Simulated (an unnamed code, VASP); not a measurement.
**CoNiO2: VASP beside the unnamed code**

```
CELL_PARAMETERS angstrom
3.01433 0.00000 0.00000
0.00000 3.01433 0.00000
0.00000 0.00000 4.22229
ATOMIC_POSITIONS crystal
Ni 0.00000 0.00000 0.00000
Co 0.50000 0.50000 0.50000
O 0.00000 0.00000 0.50000
O 0.50000 0.50000 0.00000
```

Alike in both runs: task single point; functional PBEsol; k mesh 7 × 7 × 5; occupations fermi-dirac, width 0.05 eV; collinear spin; fixed moment 2.2 μB.

|  | VASP | unnamed code |
| --- | --- | --- |
| version | VASP 6.6.1 | unnamed code |
| potentials or method | VASP PAW PBE potentials, release 64 (Ni_sv_GW, Co_sv, O) | unnamed-code PAW |
| plane-wave cutoff (eV) | 700 | 420 |
| valence electrons in the cell | 47 | 47 |

```csv
,VASP,unnamed code,unnamed code less VASP
pressure (GPa),-15.5,-14.8,+0.67
"traceless stress, the component that is largest in VASP (GPa)",1.44,1.39,-0.041
net moment per atom (μB),0.55,0.55,0.000
size of the moment on the site where the two differ most (μB),2.41,2.37,-0.034
```

VASP's potentials were made for PBE, not for PBEsol. Site moments also hang on the region over which each program counts them.

Time and hardware:

- unnamed code: 3.9 s of wall time on 2 threads of an AMD EPYC 7R43 (Zen 3), started by `dft run input.yaml --threads 2 --pin off --max-ram 5632MiB --backend cpu --events-out ev --progress --plain --runs-dir out`.

Each time is that of a single run on a shared host, so it is rough. A time includes anything else that the run computed. The unnamed code was a development build. These times show the scale of the cost.
